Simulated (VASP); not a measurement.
# GeCN2 in VASP: further runs, part 2 of 2

VASP 6.6.1.

## Step 3: Single point, PBE

This run uses another cell than the first one, of 13.72 Å³/atom, 1.031 times its volume.

The input, INCAR:

```
ALGO     = Normal         # electronic algorithm
EDIFF    = 1E-7           # SCF threshold, eV
ENCUT    = 520            # plane-wave cutoff, eV
GGA      = PE             # functional
ISIF     = 2              # what is computed and relaxed
ISMEAR   = 0              # smearing method
LASPH    = T              # aspherical terms in the spheres
LCHARG   = F              # write CHGCAR
LREAL    = F              # projectors in reciprocal space
LWAVE    = F              # write WAVECAR
NBANDS   = 22             # bands
NELM     = 60             # most SCF steps
PREC     = Accurate       # precision mode
SIGMA    = 0.02           # smearing width, eV
```

The input, KPOINTS:

```
k-points
0
Gamma
  10 10 10
```

The input, POSCAR:

```
GeCN2
1.0
    1.7937903697      1.0356453528      4.9219572124
   -1.7937903697      1.0356453528      4.9219572124
    0.0000000000     -2.0712907056      4.9219572124
Ge N C
1 2 1
Direct
    0.0000000000      0.0000000000      0.0000000000
    0.5839044000      0.5839044000      0.5839044000
    0.4160956000      0.4160956000      0.4160956000
    0.5000000000      0.5000000000      0.5000000000
```

Potentials or basis: VASP PAW PBE potentials, release 64 (Ge_d, N, C).

Run with:

```
$ cat potpaw_PBE.64/Ge_d/POTCAR potpaw_PBE.64/N/POTCAR potpaw_PBE.64/C/POTCAR > POTCAR
$ mpirun -np 1 vasp_std > vasp.out
```

OUTCAR:

```text
EDIFF = 1E-7
   ENCUT = 520
   GGA = PE
   ISIF = 2
   ISMEAR = 0
   LASPH = T
   LREAL = F
   NELM = 60
   PREC = Accurate

 ion  position               nearest neighbor table
   1  0.000  0.000  0.000-
   2  0.584  0.584  0.584-   4 1.24
   3  0.416  0.416  0.416-   4 1.24
   4  0.500  0.500  0.500-   2 1.24   3 1.24

  LATTYP: Found a trigonal (rhomboedric) cell.
[... 199 lines left out ...]
      4     -21.1919      2.00000
      5     -21.1919      2.00000
      6     -15.7161      2.00000
[... 589 lines left out ...]
     21      12.8103      0.00000
     22      15.1388      0.00000

 [... further k-points ...]
[... 5 lines left out ...]
  --------------------------------------------------------------------------------------
  -------------------------------------------------------------------------------------
  Total       -0.0010929     -0.0010929      0.1667613      0.0000000     -0.0000000      0.0000000
  in kB       -0.0319171     -0.0319171      4.8700568      0.0000000     -0.0000000      0.0000000
  external PRESSURE =       1.6020742 kB  Pullay stress =       0.0000000 kB

 VOLUME and BASIS-vectors are now :
 -----------------------------------------------------------------------------
  energy-cutoff  :      520.00
  volume of cell :       54.86
      direct lattice vectors                 reciprocal lattice vectors
     1.793790370  1.035645353  4.921957212     0.278739371  0.160930251  0.067723737
    -1.793790370  1.035645353  4.921957212    -0.278739371  0.160930251  0.067723737
     0.000000000 -2.071290706  4.921957212     0.000000000 -0.321860502  0.067723737

 POSITION                                       TOTAL-FORCE (eV/Angst)
 -----------------------------------------------------------------------------------
      0.00000      0.00000      0.00000        -0.000000     -0.000000      0.000000
      0.00000      0.00000      8.62186         0.000000      0.000000      0.073983
      0.00000      0.00000      6.14401         0.000000     -0.000000     -0.073983
      0.00000      0.00000      7.38294         0.000000     -0.000000      0.000000
 -----------------------------------------------------------------------------------
    total drift:                               -0.000000      0.000000     -0.000000

  FREE ENERGIE OF THE ION-ELECTRON SYSTEM (eV)
  ---------------------------------------------------
  free  energy   TOTEN  =       -29.1658904717 eV

  energy  without entropy=      -29.1658904717  energy(sigma->0) =      -29.16589047
```

OSZICAR:

```text
N       E                     dE             d eps       ncg     rms          rms(c)
DAV:   1     0.229568308992E+03    0.22957E+03   -0.13842E+04  6288   0.254E+03
DAV:   2     0.168121863995E+01   -0.22789E+03   -0.21350E+03  5802   0.680E+02
DAV:   3    -0.310805045536E+02   -0.32762E+02   -0.32350E+02  6178   0.142E+02
DAV:   4    -0.325220729533E+02   -0.14416E+01   -0.14404E+01  5702   0.330E+01
DAV:   5    -0.325524070735E+02   -0.30334E-01   -0.30333E-01  6244   0.516E+00    0.107E+01
DAV:   6    -0.292810596295E+02    0.32713E+01   -0.74486E+00  7204   0.224E+01    0.486E+00
DAV:   7    -0.291838068241E+02    0.97253E-01   -0.97717E-01  6222   0.611E+00    0.279E+00
DAV:   8    -0.291646790932E+02    0.19128E-01   -0.10229E-01  5926   0.255E+00    0.103E+00
DAV:   9    -0.291647352389E+02   -0.56146E-04   -0.11934E-02  5842   0.790E-01    0.212E-01
DAV:  10    -0.291656804071E+02   -0.94517E-03   -0.13168E-03  5810   0.323E-01    0.873E-02
DAV:  11    -0.291658797260E+02   -0.19932E-03   -0.28683E-04  5682   0.153E-01    0.141E-02
DAV:  12    -0.291658893078E+02   -0.95819E-05   -0.43776E-05  6596   0.924E-02    0.773E-03
DAV:  13    -0.291658905736E+02   -0.12657E-05   -0.56453E-06  5674   0.171E-02    0.414E-03
DAV:  14    -0.291658904478E+02    0.12572E-06   -0.87320E-07  6672   0.101E-02    0.101E-03
DAV:  15    -0.291658904717E+02   -0.23839E-07   -0.13314E-07  4526   0.339E-03
   1 F= -.29165890E+02 E0= -.29165890E+02  d E =-.492669E-30
```

stdout:

```text
POSCAR found type information on POSCAR GeN C
 POSCAR found :  3 types and       4 ions
 scaLAPACK will be used
 LDA part: xc-table for (Slater+PW92), standard interpolation
 POSCAR, INCAR and KPOINTS ok, starting setup
 FFT: planning ... GRIDC
 FFT: planning ... GRID_SOFT
 FFT: planning ... GRID
 WAVECAR not read
 entering main loop
```

Run time: 88 s. Hardware: 1 thread of Intel Xeon 6975P-C (Granite Rapids), shared host; peak memory 0.33 GiB.

What came out:

| Property | Result |
| --- | --- |
| Free energy | -29.1659 eV |
| Pressure | 0.2 GPa |
| Largest force | 0.074 eV/Å |
| Band gap on the k mesh | 1.04 eV, indirect (least direct gap 1.98 eV) |

Forces in eV/Å, atoms in the order of the input:
```
Ge   0.000  0.000  0.000
N    0.000  0.000  0.074
N    0.000  0.000 -0.074
C    0.000  0.000  0.000
```

Levels at points of the mesh, in eV from the valence-band top:
```tsv
k point	band 10	band 11	band 12	band 13	band 14	band 15	band 16	band 17	band 18	band 19
(0.00, 0.00, 0.00)	-5.21	-5.21	-2.15	-1.91	-1.91	2.50	3.24	3.24	5.06	7.24
(0.50, 0.00, 0.00)	-5.53	-5.37	-3.88	-3.29	-3.22	2.84	5.03	5.20	5.54	5.79
(0.50, 0.50, 0.00)	-6.46	-5.83	-5.79	-1.77	-0.01	2.03	2.09	3.99	6.47	6.65
(0.50, 0.50, 0.50)	-5.20	-5.20	-2.00	-2.00	-1.14	1.04	4.77	4.77	4.97	4.97
```

A k mesh can miss the band edges. A hybrid or GW would open this gap; PBE tends to underestimate it.

## Step 4: Single point, PBE

This run uses another cell than the first one, of 13.72 Å³/atom, 1.031 times its volume.

The input, INCAR:

```
  ALGO = Normal
  EDIFF = 1E-6
  ENCUT = 520
  GGA = PE
  ISIF = 2
  ISMEAR = 0
  LASPH = T
  LCHARG = F
  LREAL = F
  LWAVE = F
  NBANDS = 22
  NELM = 100
  PREC = Accurate
  SIGMA = 0.02
```

KPOINTS is that of step 3.

Changes to POSCAR since step 3:

```diff
@@ -8,3 +8,3 @@
 Direct
-    0.0000000000      0.0000000000      0.0000000000
+    0.0067723737      0.0067723737      0.0067723737
     0.5839044000      0.5839044000      0.5839044000
```

Run with:

```
$ cat potpaw_PBE.64/Ge_d/POTCAR potpaw_PBE.64/N/POTCAR potpaw_PBE.64/C/POTCAR > POTCAR
$ mpirun -np 1 vasp_std > vasp.out
```

It took 1.7 min on 1 thread of Intel Xeon 6975P-C (Granite Rapids), shared host; peak memory 0.33 GiB.

It converged, with:

```
Free energy            : -29.1400 eV
Pressure               : 0.3 GPa
Largest force          : 1.598 eV/Å
Band gap on the k mesh : 1.06 eV, indirect (least direct gap 2.00 eV)
```

Forces in eV/Å, atoms in the order of the input:
```
Ge   0.000  0.000 -0.519
N    0.000  0.000 -0.487
N    0.000  0.000 -0.592
C    0.000  0.000  1.598
```

Stress tensor (GPa, compression positive):
```
0.13 0.00 0.00
0.00 0.13 0.00
0.00 0.00 0.63
```

Levels at points of the mesh, in eV from the valence-band top:
```
           k point  band 10  band 11  band 12  band 13  band 14  band 15  band 16  band 17  band 18  band 19
(0.00, 0.00, 0.00)    -5.22    -5.22    -2.16    -1.90    -1.90     2.49     3.26     3.26     5.08     7.22
(0.50, 0.00, 0.00)    -5.51    -5.40    -3.86    -3.26    -3.19     2.79     5.05     5.23     5.49     5.89
(0.50, 0.50, 0.00)    -6.42    -5.85    -5.74    -1.77    -0.01     2.07     2.13     3.93     6.53     6.63
(0.50, 0.50, 0.50)    -5.22    -5.22    -1.99    -1.99    -1.16     1.06     4.76     4.76     4.99     4.99
```

Caveat: forces of over 1 eV/Å act on the atoms, so gaps and moduli don't describe the material at rest. A k mesh can miss the band edges.

## Step 5: Single point, PBE

This run uses another cell than the first one, of 14.13 Å³/atom, 1.062 times its volume.

The input, INCAR:

```
PREC = Accurate
ENCUT = 520
EDIFF = 1E-6
ISMEAR = 0
SIGMA = 0.02
LREAL = False
LASPH = True
NELM = 60
ALGO = Normal
ISIF = 2
LWAVE = False
LCHARG = False
GGA = PE
NBANDS = 22
```

The input, KPOINTS:

```
Automatic mesh
0
Gamma
  10 10 10
```

The input, POSCAR:

```
GeCN2
1.0
    1.8115518255      1.0458999341      4.9706926315
   -1.8115518255      1.0458999341      4.9706926315
    0.0000000000     -2.0917998682      4.9706926315
Ge N C
1 2 1
Direct
    0.0000000000      0.0000000000      0.0000000000
    0.5839044000      0.5839044000      0.5839044000
    0.4160956000      0.4160956000      0.4160956000
    0.5000000000      0.5000000000      0.5000000000
```

Run with:

```
$ cat potpaw_PBE.64/Ge_d/POTCAR potpaw_PBE.64/N/POTCAR potpaw_PBE.64/C/POTCAR > POTCAR
$ mpirun -np 1 vasp_std > vasp.out
```

Run time: 92 s. Hardware: 1 thread of Intel Xeon 6975P-C (Granite Rapids), shared host; peak memory 0.33 GiB.

It converged, with:

* Free energy: -29.1494 eV
* Pressure: -3.5 GPa
* Largest force: 0.739 eV/Å
* Band gap on the k mesh: 1.11 eV, indirect (least direct gap 2.06 eV)

Forces on the atoms (eV/Å):
```
Ge   0.000  0.000  0.000
N    0.000  0.000 -0.739
N    0.000  0.000  0.739
C    0.000  0.000  0.000
```

Stress tensor (GPa, compression positive):
```
-1.49  0.00  0.00
 0.00 -1.49  0.00
 0.00  0.00 -7.66
```

Levels at points of the mesh, in eV from the valence-band top:
| k point | band 10 | band 11 | band 12 | band 13 | band 14 | band 15 | band 16 | band 17 | band 18 | band 19 |
| --- | --- | --- | --- | --- | --- | --- | --- | --- | --- | --- |
| (0.00, 0.00, 0.00) | -5.00 | -5.00 | -2.28 | -1.77 | -1.77 | 2.50 | 3.22 | 3.22 | 5.09 | 7.12 |
| (0.50, 0.00, 0.00) | -5.35 | -5.14 | -3.69 | -3.27 | -3.04 | 2.81 | 5.02 | 5.10 | 5.49 | 5.67 |
| (0.50, 0.50, 0.00) | -6.22 | -5.71 | -5.60 | -1.63 | -0.01 | 2.06 | 2.11 | 3.91 | 6.54 | 6.58 |
| (0.50, 0.50, 0.50) | -4.99 | -4.99 | -1.86 | -1.86 | -1.26 | 1.11 | 4.70 | 4.70 | 4.95 | 4.95 |

## Step 6: Overview

| cell | gap on the mesh (eV) | pressure (GPa) | largest force (eV/Å) |
| --- | --- | --- | --- |
| a = 5.286 Å, angles 39.3°, 4 atoms | 0.97 | 4.4 | 0.98 |
| a = 5.340 Å, angles 39.3°, 4 atoms | 1.06 | 0.3 | 1.60 |
| a = 5.393 Å, angles 39.3°, 4 atoms | 1.11 | -3.5 | 0.74 |

Alike in all rows: task single point; level PBE; potentials or basis VASP PAW PBE potentials, release 64 (Ge_d, N, C); no spin polarisation; k mesh 10 × 10 × 10; cutoff (eV) 520; smearing gaussian 0.02 eV.

Caveats: forces of over 1 eV/Å act on the atoms, so gaps and moduli don't describe the material at rest (some runs).

Total energies depend on the potentials used, so only differences within one code and one set of settings carry meaning.
